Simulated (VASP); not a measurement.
# Na (Im-3m) in VASP: notebook

Runs on Na. Level: r2SCAN. Tasks: single point, relaxation of cell and atoms.

All numbers are computed with VASP 6.6.1; they aren't measurements. Logs are shortened: lines on timing, memory, paths and dates and some standing lists are left out, and cuts for length are marked.

**1. The cell of the first run**

Symmetry: Im-3m, No. 229, cubic system. The conventional cell has a = 3.588 Å, b = 3.588 Å, c = 3.588 Å, α = 90.00°, β = 90.00°, γ = 90.00°. Within 4.1 Å of Na (site symmetry m-3m) lie 14 Na at 3.11 to 3.59 Å.

**2. Single point, r2SCAN**

The input, POSCAR:

```
Na
1.0
   -1.7938690636      1.7938690636      1.7938690636
    1.7938690636     -1.7938690636      1.7938690636
    1.7938690636      1.7938690636     -1.7938690636
Na
1
Direct
    0.0000000000      0.0000000000      0.0000000000
```

The input, INCAR.step1:

```
ALGO = Normal ; EDIFF = 1E-4
ENCUT = 520 ; GGA = PE
ISMEAR = 0 ; LASPH = T
LCHARG = F ; LREAL = F
LWAVE = T ; NBANDS = 10
NELM = 60 ; PREC = Accurate
SIGMA = 0.1
```

The input, INCAR.step2:

```
ALGO = Normal ; EDIFF = 1E-7
ENCUT = 520 ; ISIF = 2
ISMEAR = 0 ; ISTART = 1
LASPH = T ; LCHARG = F
LMIXTAU = T ; LREAL = F
LWAVE = F ; METAGGA = R2SCAN
NBANDS = 10 ; NELM = 60
PREC = Accurate ; SIGMA = 0.1
```

The input, KPOINTS:

```
k-points
0
Gamma
  8 8 8
```

Potentials or basis: VASP PAW PBE potentials, release 64 (Na_pv).

Command:

```console
$ cat potpaw_PBE.64/Na_pv/POTCAR > POTCAR
$ cp INCAR.step1 INCAR
$ mpirun -np 1 vasp_std > vasp.out
$ cp INCAR.step2 INCAR
$ mpirun -np 1 vasp_std > vasp.out
```

OUTCAR:

```text
EDIFF = 1E-7
   ENCUT = 520
   ISIF = 2
   ISMEAR = 0
   ISTART = 1
   LASPH = T
   LREAL = F
   METAGGA = R2SCAN
   NELM = 60
   PREC = Accurate

 ion  position               nearest neighbor table
   1  0.000  0.000  0.000-

  LATTYP: Found a body centered cubic cell.
 ALAT       =     3.5877381272

  Lattice vectors:

 A1 = (  -1.7938690636,   1.7938690636,   1.7938690636)
 A2 = (   1.7938690636,  -1.7938690636,   1.7938690636)
 A3 = (   1.7938690636,   1.7938690636,  -1.7938690636)

Analysis of symmetry for initial positions (statically):
=====================================================================
 Subroutine PRICEL returns:
 Original cell was already a primitive cell.

 Routine SETGRP: Setting up the symmetry group for a
 body centered cubic supercell.

 Subroutine GETGRP returns: Found 48 space group operations
 (whereof 48 operations were pure point group operations)
 out of a pool of 48 trial point group operations.

The static configuration has the point symmetry O_h .

Analysis of symmetry for dynamics (positions and initial velocities):
=====================================================================
 Subroutine PRICEL returns:
 Original cell was already a primitive cell.

 Routine SETGRP: Setting up the symmetry group for a
 body centered cubic supercell.

 Subroutine GETGRP returns: Found 48 space group operations
 (whereof 48 operations were pure point group operations)
 out of a pool of 48 trial point group operations.

The dynamic configuration has the point symmetry O_h .

 Subroutine INISYM returns: Found 48 space group operations
 (whereof 48 operations are pure point group operations),
 and found     1 'primitive' translations

----------------------------------------------------------------------------------------

                                     Primitive cell

  volume of cell :      23.0904

  direct lattice vectors                    reciprocal lattice vectors
    -1.793869064  1.793869064  1.793869064     0.000000000  0.278727144  0.278727144
     1.793869064 -1.793869064  1.793869064     0.278727144  0.000000000  0.278727144
     1.793869064  1.793869064 -1.793869064     0.278727144  0.278727144  0.000000000

  length of vectors
     3.107072360  3.107072360  3.107072360     0.394179707  0.394179707  0.394179707

  position of ions in fractional coordinates (direct lattice)
     0.000000000  0.000000000  0.000000000

  ion indices of the primitive-cell ions
   primitive index   ion index
                 1           1

----------------------------------------------------------------------------------------

 KPOINTS: k-points

Automatic generation of k-mesh.
 Grid dimensions read from file:
 generate k-points for:    8    8    8

 Generating k-lattice:

  Cartesian coordinates                     Fractional coordinates (reciprocal lattice)
     0.000000000  0.034840893  0.034840893     0.125000000  0.000000000  0.000000000
     0.034840893  0.000000000  0.034840893     0.000000000  0.125000000  0.000000000
     0.034840893  0.034840893  0.000000000     0.000000000  0.000000000  0.125000000

  Length of vectors
     0.049272463  0.049272463  0.049272463

  Shift w.r.t. Gamma in fractional coordinates (k-lattice)
     0.000000000  0.000000000  0.000000000

 Subroutine IBZKPT returns following result:
 ===========================================

 Found     29 irreducible k-points:

 Following reciprocal coordinates:
            Coordinates               Weight
  0.000000  0.000000  0.000000      1.000000
  0.125000  0.000000  0.000000     12.000000
  0.250000  0.000000  0.000000     12.000000
  0.375000  0.000000  0.000000     12.000000
  0.500000  0.000000  0.000000      6.000000
  0.125000  0.125000  0.000000     24.000000
[... 16 lines left out ...]
 -0.250000  0.250000  0.250000      6.000000
 -0.375000  0.375000  0.250000     24.000000
 [... further k-points ...]
   k-points           NKPTS =     29   k-points in BZ     NKDIM =     29   number of bands    NBANDS=     10
   number of dos      NEDOS =    301   number of ions     NIONS =      1
   total plane-waves  NPLWV =  13824
   dimension x,y,z NGX =    24 NGY =   24 NGZ =   24
   dimension x,y,z NGXF=    48 NGYF=   48 NGZF=   48
   ions per type =               1
   NGX,Y,Z   is equivalent  to a cutoff of  12.84, 12.84, 12.84 a.u.
   NGXF,Y,Z  is equivalent  to a cutoff of  25.68, 25.68, 25.68 a.u.
 SYSTEM =  unknown system
   PREC   = accura    normal or accurate (medium, high low for compatibility)
   ISTART =      1    job   : 0-new  1-cont  2-samecut
   ICHARG =      0    charge: 1-file 2-atom 10-const
   ISPIN  =      1    spin polarized calculation?
   LNONCOLLINEAR =      F non collinear calculations
   LSORBIT =      F    spin-orbit coupling
   LASPH  =      T    aspherical Exc in radial PAW
   ENCUT  =  520.0 eV  38.22 Ry    6.18 a.u.   5.78  5.78  5.78*2*pi/ulx,y,z
   NELM   =     60;   NELMIN=  2; NELMDL=  0     # of ELM steps
   EDIFF  = 0.1E-06   stopping-criterion for ELM
   LREAL  =      F    real-space projection
   EDIFFG = 0.1E-05   stopping-criterion for IOM
   NSW    =      0    number of steps for IOM
   IBRION =     -1    ionic relax: 0-MD 1-quasi-New 2-CG
   NFREE  =      0    steps in history (QN), initial steepest desc. (CG)
   ISIF   =      2    stress and relaxation
   ISYM   =      2    0-nonsym 1-usesym 2-fastsym
   POTIM  = 0.5000    time-step for ionic-motion
   TEBEG  =    0.0;   TEEND  =   0.0 temperature during run
   PSTRESS=    0.0 pullay stress
   NELECT =       7.0000    total number of electrons
   NUPDOWN=      -1.0000    fix difference up-down
   EMIN   =  10.00;   EMAX   =-10.00  energy-range for DOS
   EFERMI =   0.00;   METHOD = LEGACY
   ISMEAR =     0;   SIGMA  =   0.10  broadening in eV -4-tet -1-fermi 0-gaus
   EFERMI_NEDOS =   21; number of points for ismear=-14 and -15
   IALGO  =     38    algorithm
   IMIX   =      4    mixing-type and parameters
     AMIX     =   0.40;   BMIX     =  1.00
     AMIX_MAG =   1.60;   BMIX_MAG =  1.00
  volume/ion in A,a.u.               =      23.09       155.82
  Fermi-wavevector in a.u.,A,eV,Ry     =   1.099757  2.078240 16.455780  1.209466
  Thomas-Fermi vector in A             =   2.236157
   LORBIT       =      0    0 simple, 1 ext, 2 COOP (PROOUT), +10 PAW based schemes
   METAGGA = R2SCAN    functional components
   LHFCALC =     F    Hartree Fock is set to
   AEXX    =    0.0000 exact exchange contribution
   IVDW    =     0    specifies the selected vdW correction
   LEPSILON=     F    determine dielectric tensor
   LRPA    =     F    only Hartree local field effects (RPA)
 non-spin polarized calculation
 Gauss-broadening in eV      SIGMA  =   0.10
  energy-cutoff  :      520.00
  volume of cell :       23.09
 maximum number of plane-waves:       632
   NGX = 11   NGY = 11   NGZ = 11

 number of electron       7.0000001 magnetization

 Free energy of the ion-electron system (eV)
  ---------------------------------------------------
  ext. energy  EPLUGINS =         0.00000000
  ---------------------------------------------------
  free energy    TOTEN  =        -3.26240897 eV

  energy without entropy =       -3.25899785  energy(sigma->0) =       -3.26070341

 E-fermi :   2.2919     XC(G=0):  -8.4445

 val. band max:        2.0400591886   @ k =   0.2500   0.2500   0.0000
 cond. band min:       2.3793783535   @ k =   0.3750   0.1250   0.0000
 fundamental gap:      0.3393191650
 Fermi energy:         2.2919464092

 k-point     1 :       0.0000    0.0000    0.0000
  band No.  band energies     occupation
      1     -23.6795      2.00000
      2     -23.6795      2.00000
      3     -23.6792      2.00000
      4      -2.5285      2.00000
      5      17.9455      0.00000
      6      17.9466      0.00000
      7      17.9466      0.00000
      8      19.5341      0.00000
      9      19.5341      0.00000
     10      20.3558      0.00000

 k-point     2 :       0.1250    0.0000    0.0000
  band No.  band energies     occupation
      1     -23.7053      2.00000
      2     -23.6870      2.00000
      3     -23.6797      2.00000
      4      -2.1219      2.00000
      5      14.6190      0.00000
      6      16.2120      0.00000
      7      17.5641      0.00000
      8      17.8845      0.00000
      9      18.7624      0.00000
     10      22.1378      0.00000

 k-point     3 :       0.2500    0.0000    0.0000
  band No.  band energies     occupation
      1     -23.7670      2.00000
      2     -23.7052      2.00000
      3     -23.6803      2.00000
      4      -0.9319      2.00000
      5      10.4126      0.00000
      6      14.3805      0.00000
      7      16.4516      0.00000
      8      16.9012      0.00000
      9      18.5387      0.00000
     10      22.8559      0.00000

 k-point     4 :       0.3750    0.0000    0.0000
  band No.  band energies     occupation
      1     -23.8271      2.00000
      2     -23.7234      2.00000
      3     -23.6809      2.00000
      4       0.9607      2.00000
      5       6.7446      0.00000
      6      13.2492      0.00000
      7      15.6058      0.00000
      8      16.4239      0.00000
      9      17.8822      0.00000
     10      23.9877      0.00000
[... 222 lines left out ...]
 k-point    22 :       0.2500    0.2500    0.2500
  band No.  band energies     occupation
      1     -23.7629      2.00000
      2     -23.7629      2.00000
      3     -23.7626      2.00000
      4       5.6712      0.00000
      5       5.6714      0.00000
      6       5.6714      0.00000
      7      10.2946      0.00000
      8      25.9339      0.00000
      9      25.9339      0.00000
     10      27.5876      0.00000

 k-point    23 :      -0.2500    0.2500    0.2500
  band No.  band energies     occupation
      1     -23.7712      2.00000
      2     -23.7340      2.00000
      3     -23.7337      2.00000
      4       0.5884      2.00000
      5      10.5933      0.00000
      6      11.7728      0.00000
      7      11.7732      0.00000
      8      15.6891      0.00000
      9      20.9576      0.00000
     10      23.0237      0.00000

 k-point    24 :      -0.3750    0.3750    0.2500
  band No.  band energies     occupation
      1     -23.8052      2.00000
      2     -23.7540      2.00000
      3     -23.7395      2.00000
      4       2.3935      0.15114
      5       7.8474      0.00000
      6      10.8895      0.00000
      7      11.4964      0.00000
      8      15.1367      0.00000
      9      20.9781      0.00000
     10      21.3502      0.00000

 [... further k-points ...]

------------------------ aborting loop because EDIFF is reached ----------------------------------------

  FORCE on cell =-STRESS in cart. coord.  units (eV):
  Direction    XX          YY          ZZ          XY          YZ          ZX
  --------------------------------------------------------------------------------------
  -------------------------------------------------------------------------------------
  Total        1.3633568      1.3633568      1.3633568     -0.0000000     -0.0000000      0.0000000
  in kB       94.5992927     94.5992927     94.5992927     -0.0000000     -0.0000000      0.0000000
  external PRESSURE =      94.5992927 kB  Pullay stress =       0.0000000 kB

 VOLUME and BASIS-vectors are now :
 -----------------------------------------------------------------------------
  energy-cutoff  :      520.00
  volume of cell :       23.09
      direct lattice vectors                 reciprocal lattice vectors
    -1.793869064  1.793869064  1.793869064     0.000000000  0.278727144  0.278727144
     1.793869064 -1.793869064  1.793869064     0.278727144  0.000000000  0.278727144
     1.793869064  1.793869064 -1.793869064     0.278727144  0.278727144  0.000000000

 POSITION                                       TOTAL-FORCE (eV/Angst)
 -----------------------------------------------------------------------------------
      0.00000      0.00000      0.00000         0.000000     -0.000000     -0.000000
 -----------------------------------------------------------------------------------
    total drift:                                0.000000      0.000000      0.000000

  FREE ENERGIE OF THE ION-ELECTRON SYSTEM (eV)
  ---------------------------------------------------
  free  energy   TOTEN  =        -3.2624089710 eV

  energy  without entropy=       -3.2589978506  energy(sigma->0) =       -3.26070341
```

It took 18 s on 1 thread of Intel Xeon 6975P-C, shared host; peak memory 0.13 GiB.

Results:

```yaml
Free_energy: -3.2624 eV
Pressure: 9.5 GPa
```

Levels at points of the mesh, in eV from the Fermi level:
```tsv
k point	band 1	band 2	band 3	band 4	band 5	band 6	band 7	band 8
(0.00, 0.00, 0.00)	-25.97	-25.97	-25.97	-4.82	15.65	15.65	15.65	17.24
(0.50, 0.00, 0.00)	-26.14	-26.02	-25.97	0.75	1.79	10.58	13.04	13.97
(0.50, 0.50, 0.50)	-26.09	-26.09	-26.09	5.18	5.18	7.21	7.21	7.21
```

Caveat: the PAW data sets were made with another functional, which shifts forces and pressure a little.

**3. Single point, r2SCAN**

This run uses another cell than the first one, of 37.38 Å³/atom, 1.619 times its volume.

The input, POSCAR:

```
Na
1.0
   -2.1063837058      2.1063837058      2.1063837058
    2.1063837058     -2.1063837058      2.1063837058
    2.1063837058      2.1063837058     -2.1063837058
Na
1
Direct
    0.0000000000      0.0000000000      0.0000000000
```

The input, INCAR.step1:

```
SYSTEM = Na
PREC     = Accurate       ! precision mode
ENCUT    = 520            ! plane-wave cutoff, eV
ISMEAR   = 0              ! smearing method
SIGMA    = 0.1            ! smearing width, eV
LREAL    = .FALSE.        ! projectors in reciprocal space
LASPH    = .TRUE.         ! aspherical terms in the spheres
NELM     = 60             ! most SCF steps
NBANDS   = 10             ! bands
GGA      = PE             ! functional
ALGO     = Normal         ! electronic algorithm
EDIFF    = 1E-4           ! SCF threshold, eV
LWAVE    = .TRUE.         ! write WAVECAR
LCHARG   = .FALSE.        ! write CHGCAR
```

The input, INCAR.step2:

```
SYSTEM = Na
PREC     = Accurate       ! precision mode
ENCUT    = 520            ! plane-wave cutoff, eV
EDIFF    = 1E-6           ! SCF threshold, eV
ISMEAR   = 0              ! smearing method
SIGMA    = 0.1            ! smearing width, eV
LREAL    = .FALSE.        ! projectors in reciprocal space
LASPH    = .TRUE.         ! aspherical terms in the spheres
NELM     = 60             ! most SCF steps
ALGO     = Normal         ! electronic algorithm
ISIF     = 2              ! what is computed and relaxed
LWAVE    = .FALSE.        ! write WAVECAR
LCHARG   = .FALSE.        ! write CHGCAR
METAGGA  = R2SCAN         ! meta-GGA
LMIXTAU  = .TRUE.       
NBANDS   = 10             ! bands
ISTART   = 1
```

The input, KPOINTS:

```
Automatic mesh
0
G
  8 8 8
  0 0 0
```

Potentials or basis: VASP PAW PBE potentials, release 64 (Na_pv).

Command:

```console
$ cat potpaw_PBE.64/Na_pv/POTCAR > POTCAR
$ cp INCAR.step1 INCAR
$ mpirun -np 1 vasp_std > vasp.out
$ cp INCAR.step2 INCAR
$ mpirun -np 1 vasp_std > vasp.out
```

Run time: 29 s. Hardware: 1 thread of Intel Xeon 6975P-C, shared host; peak memory 0.16 GiB.

The run converged. Its results:

```yaml
Free_energy: -3.5451 eV
Pressure: 0.2 GPa
```

Levels at points of the mesh, in eV from the Fermi level:
| k point | band 1 | band 2 | band 3 | band 4 | band 5 | band 6 |
| --- | --- | --- | --- | --- | --- | --- |
| (0.00, 0.00, 0.00) | -26.12 | -26.12 | -26.12 | -3.57 | 12.26 | 12.27 |
| (0.50, 0.00, 0.00) | -26.15 | -26.13 | -26.12 | 0.62 | 1.32 | 8.53 |
| (0.50, 0.50, 0.50) | -26.14 | -26.14 | -26.14 | 4.59 | 4.59 | 5.17 |

Caveat: the PAW data sets were made with another functional, which shifts forces and pressure a little.

**4. Single point, r2SCAN**

This run uses another cell than the first one, of 37.38 Å³/atom, 1.619 times its volume.

POSCAR is that of step 3.

The input, INCAR.step1:

```
PREC = Accurate
ENCUT = 520
ISMEAR = 0
SIGMA = 0.1
LREAL = False
LASPH = True
NELM = 60
NBANDS = 10
GGA = PE
ALGO = Normal
EDIFF = 1E-4
LWAVE = True
LCHARG = False
```

The input, INCAR.step2:

```
PREC = Accurate
ENCUT = 520
EDIFF = 1E-6
ISMEAR = 0
SIGMA = 0.1
LREAL = False
LASPH = True
NELM = 60
ALGO = Normal
ISIF = 2
LWAVE = False
LCHARG = False
METAGGA = R2SCAN
LMIXTAU = True
NBANDS = 10
ISTART = 1
```

The input, KPOINTS:

```
regular mesh
0
Gamma
  14 14 14
```

Command:

```console
$ cat potpaw_PBE.64/Na_pv/POTCAR > POTCAR
$ cp INCAR.step1 INCAR
$ mpirun -np 1 vasp_std > vasp.out
$ cp INCAR.step2 INCAR
$ mpirun -np 1 vasp_std > vasp.out
```

It took 96 s on 1 thread of Intel Xeon 6975P-C, shared host; peak memory 0.18 GiB.

The run converged. Its results:

| Property | Result |
| --- | --- |
| Free energy | -3.5547 eV |
| Pressure | 0.2 GPa |

Levels at points of the mesh, in eV from the Fermi level:
```tsv
k point	band 1	band 2	band 3	band 4	band 5	band 6	band 7	band 8
(0.00, 0.00, 0.00)	-25.99	-25.99	-25.99	-3.44	12.39	12.39	12.39	13.60
(0.50, 0.00, 0.00)	-26.03	-26.00	-25.99	0.75	1.45	8.66	10.00	10.00
(0.50, 0.50, 0.50)	-26.02	-26.02	-26.02	4.71	4.71	5.30	5.30	5.30
```

Caveat: the PAW data sets were made with another functional, which shifts forces and pressure a little.

**5. Relaxation of cell and atoms, r2SCAN**

The input, POSCAR:

```
Na
1.0
   -1.7938690636      1.7938690636      1.7938690636
    1.7938690636     -1.7938690636      1.7938690636
    1.7938690636      1.7938690636     -1.7938690636
Na
1
Direct
    0.0000000000      0.0000000000      0.0000000000
```

The input, INCAR.step1:

```
PREC = Accurate ; ENCUT = 600
ISMEAR = 0 ; SIGMA = 0.1
LREAL = False ; LASPH = True
NELM = 80 ; GGA = PE
ALGO = Normal ; EDIFF = 1E-4
LWAVE = True ; LCHARG = False
```

The input, INCAR.step2:

```
PREC = Accurate ; ENCUT = 600
EDIFF = 1E-6 ; ISMEAR = 0
SIGMA = 0.1 ; LREAL = False
LASPH = True ; NELM = 80
ALGO = Normal ; ISIF = 3
LWAVE = False ; LCHARG = False
METAGGA = R2SCAN ; LMIXTAU = True
IBRION = 2 ; NSW = 80
EDIFFG = -0.05 ; ISTART = 1
```

The input, KPOINTS:

```
Automatic mesh
0
Gamma
  8 8 8
```

Command:

```console
$ cat potpaw_PBE.64/Na_pv/POTCAR > POTCAR
$ cp INCAR.step1 INCAR
$ mpirun -np 1 vasp_std > vasp.out
$ cp INCAR.step2 INCAR
$ mpirun -np 1 vasp_std > vasp.out
```

Run time: 2 min. Hardware: 1 thread of Intel Xeon 6975P-C, shared host; peak memory 0.16 GiB.

The run converged. Its results:

- Free energy: -3.5414 eV
- Relaxed volume: 38.04 Å³/atom
- Relaxed cell: a = 3.670 Å, b = 3.670 Å, c = 3.670 Å, α = 109.47°, β = 109.47°, γ = 109.47°
- Space group after relaxing (to 0.05 Å): Im-3m (No. 229)
- Energy gained by relaxing: 278.9 meV/atom
- Ionic steps: 5
- Pressure after relaxing: -0.1 GPa

The path:
```csv
step,energy change (eV),largest force (eV/Å),pressure (GPa),volume (Å³)
1,0.0000,0.0000,9.21,23.09
2,-0.1852,0.0000,4.06,27.82
3,-0.2709,0.0000,0.87,33.90
4,-0.2782,0.0000,0.32,36.25
5,-0.2789,0.0000,-0.10,38.04
```

Final structure:
```
Na
1.0
    -2.11863    2.11863    2.11863
     2.11863   -2.11863    2.11863
     2.11863    2.11863   -2.11863
Na
1
Cartesian
  0.0000 0.0000 0.0000
```

Levels at points of the mesh, in eV from the Fermi level:
| k point | band 1 | band 2 | band 3 | band 4 | band 5 | band 6 |
| --- | --- | --- | --- | --- | --- | --- |
| (0.00, 0.00, 0.00) | -26.13 | -26.13 | -26.13 | -3.53 | 12.15 | 12.15 |
| (0.50, 0.00, 0.00) | -26.17 | -26.14 | -26.13 | 0.62 | 1.31 | 8.46 |
| (0.50, 0.50, 0.50) | -26.16 | -26.16 | -26.16 | 4.56 | 4.56 | 5.11 |

Caveat: the volume moved by over 15 % at a fixed basis, so the end points are rough; the PAW data sets were made with another functional, which shifts forces and pressure a little.

**6. The runs side by side**

| task | cell | k mesh | cutoff (eV) | gap on the mesh (eV) | pressure (GPa) |
| --- | --- | --- | --- | --- | --- |
| single point | a = 3.107 Å, angles 109.5°, 1 atom | 8 × 8 × 8 | 520 | none | 9.5 |
| single point | a = 3.648 Å, angles 109.5°, 1 atom | 8 × 8 × 8 | 520 | none | 0.2 |
| single point | a = 3.648 Å, angles 109.5°, 1 atom | 14 × 14 × 14 | 520 | none | 0.2 |
| relaxation of cell and atoms | relaxed from a = 3.107 Å, angles 109.5°, 1 atom | 8 × 8 × 8 | 600 | none | -0.1 |

Alike in all rows: level r2SCAN; potentials or basis VASP PAW PBE potentials, release 64 (Na_pv); no spin polarisation; smearing gaussian 0.1 eV.

Caveats: the PAW data sets were made with another functional, which shifts forces and pressure a little; the volume moved by over 15 % at a fixed basis, so the end points are rough (some runs).

Total energies depend on the potentials used, so only differences within one code and one set of settings carry meaning.
